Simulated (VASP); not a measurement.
Input of a VASP 6.6.1 run:

Contents of INCAR:

```
SYSTEM = SnTe
  PREC = Accurate
  ENCUT = 500
  EDIFF = 1E-6
  ISMEAR = -1
  SIGMA = 0.02
  LREAL = .FALSE.
  LASPH = .TRUE.
  NELM = 120
  ALGO = Normal
  ISIF = 2
  LWAVE = .FALSE.
  LCHARG = .FALSE.
  GGA = PE
  NBANDS = 17
  GGA_COMPAT = .FALSE.
```

Contents of KPOINTS:

```
Automatic mesh
0
G
  8 8 8
  0 0 0
```

File POSCAR:

```
SnTe
1.0
   -0.0908694866      3.1622472510      3.1622472510
    3.1622472510     -0.0908694866      3.1622472510
    3.1622472510      3.1622472510     -0.0908694866
Sn Te
1 1
Direct
    0.0000000000      0.0000000000      0.0000000000
    0.5000000000      0.5000000000      0.5000000000
```

Potentials or basis: VASP PAW PBE potentials, release 64 (Sn_d, Te).

Launch:

```console
$ cat potpaw_PBE.64/Sn_d/POTCAR potpaw_PBE.64/Te/POTCAR > POTCAR
$ mpirun -np 1 vasp_std > vasp.out
```

Q: Estimate the pressure.

A: -0.2 GPa.

Q: Predict the band gap on the k mesh.

A: Zero (bands 10 and 11 overlap by 0.23 eV).

Stress tensor (GPa, compression positive):
```
-0.16  0.41  0.41
 0.41 -0.16  0.41
 0.41  0.41 -0.16
```

Caveat: the cell differs from its parent crystal (epitaxial 111 strain +2.0%); semilocal functionals underestimate gaps, and a narrow one can read as zero; spin-orbit coupling is left out, which moves the levels of the heavy elements.

Timing: the PBE single point behind this (2 atoms in its input) took 69 s of wall time on one MPI rank of Intel Xeon 8481C. The host was shared, so the time is rough.
